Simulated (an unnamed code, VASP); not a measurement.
**GaAsSe2 in VASP and in the unnamed code**

```
Ga As Se
1.0
     2.97134    0.00000    0.00000
    -1.48567    2.57326    0.00000
     0.00000    0.00000   11.03626
Ga As Se
1 1 2
Direct
  0.00000 0.00000 0.00000
  0.00000 0.00000 0.50000
  0.00000 0.00000 0.25461
  0.00000 0.00000 0.74539
```

Alike in both runs: task relaxation of cell and atoms; functional PBE; k mesh 18 × 18 × 4; occupations gaussian, width 0.1 eV; no spin polarisation.

|  | VASP | unnamed code |
| --- | --- | --- |
| version | VASP 6.6.1 | unnamed code |
| potentials or method | VASP PAW PBE potentials, release 64 (Ga_d, As, Se) | scalar-relativistic, plane waves, PAW |
| plane-wave cutoff (eV) | 600 | 420 |
| valence electrons in the cell | 30 | 60 |

The unnamed code gave:

```
gap on the k mesh at the Fermi level, each at its own relaxed structure (eV)  : none
relaxed volume (Å³/atom)                                                      : 20.96
relaxed length of the cell vector where the two differ most in proportion (Å) : 11.109
```

Q: Which values does VASP return?

A: gap on the k mesh at the Fermi level, each at its own relaxed structure (eV): none; relaxed volume (Å³/atom): 20.99; relaxed length of the cell vector where the two differ most in proportion (Å): 11.127.

A gap of «none» marks a metal or a gap that the smearing closes. VASP's potentials hold 30 valence electrons a cell and the unnamed code's 60, so a difference there can come from the potentials and not from the codes.

Noted on VASP's run: too few bands were computed for a metal, which touches its energy and stress.

Cost of the runs:

- unnamed code: 71 s of wall time on 1 thread of an Intel Xeon Platinum 8488C (Sapphire Rapids), started by `dft run input.yaml --threads 1 --pin off --max-ram 2560MiB --backend cpu --events-out ev --progress --plain --runs-dir out`.

Each run was timed once on a host shared with other jobs, which can slow it. The unnamed code's time covers its whole relaxation, of 5 steps. The unnamed code was a development build. These times show the scale of the cost.
